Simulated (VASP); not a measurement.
Here is a VASP 6.6.1 calculation.

File POSCAR:

```
Bi
1.0
    2.2941132333      1.3245068945      3.9842195842
   -2.2941132333      1.3245068945      3.9842195842
    0.0000000000     -2.6490137839      3.9842195859
Bi
2
Direct
    0.2321149800      0.2321149800      0.2321149800
    0.7678850200      0.7678850200      0.7678850200
```

File INCAR.step1:

```
ALGO     = Normal         # electronic algorithm
EDIFF    = 1E-4           # SCF threshold, eV
ENCUT    = 520            # plane-wave cutoff, eV
GGA      = PE             # functional
ISMEAR   = 1              # smearing method
LASPH    = True           # aspherical terms in the spheres
LCHARG   = False          # write CHGCAR
LREAL    = False          # projectors in reciprocal space
LWAVE    = True           # write WAVECAR
NBANDS   = 22             # bands
NELM     = 60             # most SCF steps
PREC     = Accurate       # precision mode
SIGMA    = 0.05           # smearing width, eV
```

INCAR.step2

```
ALGO     = Normal         # electronic algorithm
EDIFF    = 1E-7           # SCF threshold, eV
ENCUT    = 520            # plane-wave cutoff, eV
ISIF     = 2              # what is computed and relaxed
ISMEAR   = 1              # smearing method
ISTART   = 1            
LASPH    = True           # aspherical terms in the spheres
LCHARG   = True           # write CHGCAR
LELF     = True           # ELF
LMIXTAU  = True         
LREAL    = False          # projectors in reciprocal space
LVHAR    = True         
LWAVE    = False          # write WAVECAR
METAGGA  = R2SCAN         # meta-GGA
NBANDS   = 22             # bands
NELM     = 60             # most SCF steps
PREC     = Accurate       # precision mode
SIGMA    = 0.05           # smearing width, eV
```

KPOINTS

```
k-points
0
Gamma
  6 6 6
```

Potentials or basis: VASP PAW PBE potentials, release 64 (Bi_d).

Command:

```console
$ cat potpaw_PBE.64/Bi_d/POTCAR > POTCAR
$ cp INCAR.step1 INCAR
$ mpirun -np 1 vasp_std > vasp.out
$ cp INCAR.step2 INCAR
$ mpirun -np 1 vasp_std > vasp.out
```

Q: What does it give for the pressure?

A: 0.0 GPa.

Q: What does it give for the largest force?

A: 0.010 eV/Å.

Stress tensor (GPa, compression positive):
```
-0.40  0.00  0.00
 0.00 -0.40  0.00
 0.00  0.00  0.66
```

Caveat: the PAW data sets were made with another functional, which shifts forces and pressure a little.

Timing: the r2SCAN single point behind this (2 atoms in its input) took 2.8 min on one MPI rank of virtual AMD Turin. The host was shared with other jobs, which can slow a run.
